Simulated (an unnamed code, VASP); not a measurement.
# GePt in VASP and in the unnamed code

```
Ge Pt
1.0
     5.69364    0.00000    0.00000
     0.00000    3.69258    0.00000
     0.00000    0.00000    6.03204
Ge Pt
4 4
Direct
  0.18534 0.25000 0.58922
  0.31466 0.75000 0.08922
  0.68534 0.25000 0.91078
  0.81466 0.75000 0.41078
  0.00056 0.25000 0.19110
  0.49944 0.75000 0.69110
  0.50056 0.25000 0.30890
  0.99944 0.75000 0.80890
```

Alike in both runs: functional LDA; k mesh 5 × 8 × 5; occupations fermi-dirac, width 0.1 eV; no spin polarisation.

The unnamed code relaxed the structure, and its values are those at the end. VASP's run is a single point on that final structure, the one shown.

|  | VASP | unnamed code |
| --- | --- | --- |
| version | VASP 6.6.1 | unnamed code |
| potentials or method | VASP PAW LDA potentials, release 64 (Ge_d, Pt), cutoff 520 eV | PAW plane waves |
| valence electrons in the cell | 96 | 128 |

```csv
,VASP,unnamed code,unnamed code less VASP
gap on the k mesh at the Fermi level (eV),none,none,-
pressure (GPa),0.7,0.0,-0.70
rms of the force components (eV/Å),0.011,0.001,-0.0102
```

LDA's correlation is that of Perdew and Zunger in VASP and of Perdew and Wang (1992) in the unnamed code. A gap of «none» marks a metal or a gap that the smearing closes. VASP's potentials hold 96 valence electrons a cell and the unnamed code's 128, so a difference there can come from the potentials and not from the codes.

Neither program's run includes spin-orbit coupling.

Time and hardware:

- unnamed code: 83 s of wall time on 2 threads of an Arm Neoverse V1, started by `dft run input.yaml --threads 2 --pin off --max-ram 5632MiB --backend cpu --events-out ev --progress --plain --runs-dir out`.

Each run was timed once on a host shared with other jobs, which can slow it. The unnamed code's time covers its whole relaxation, of 6 steps. The unnamed code was a development build.
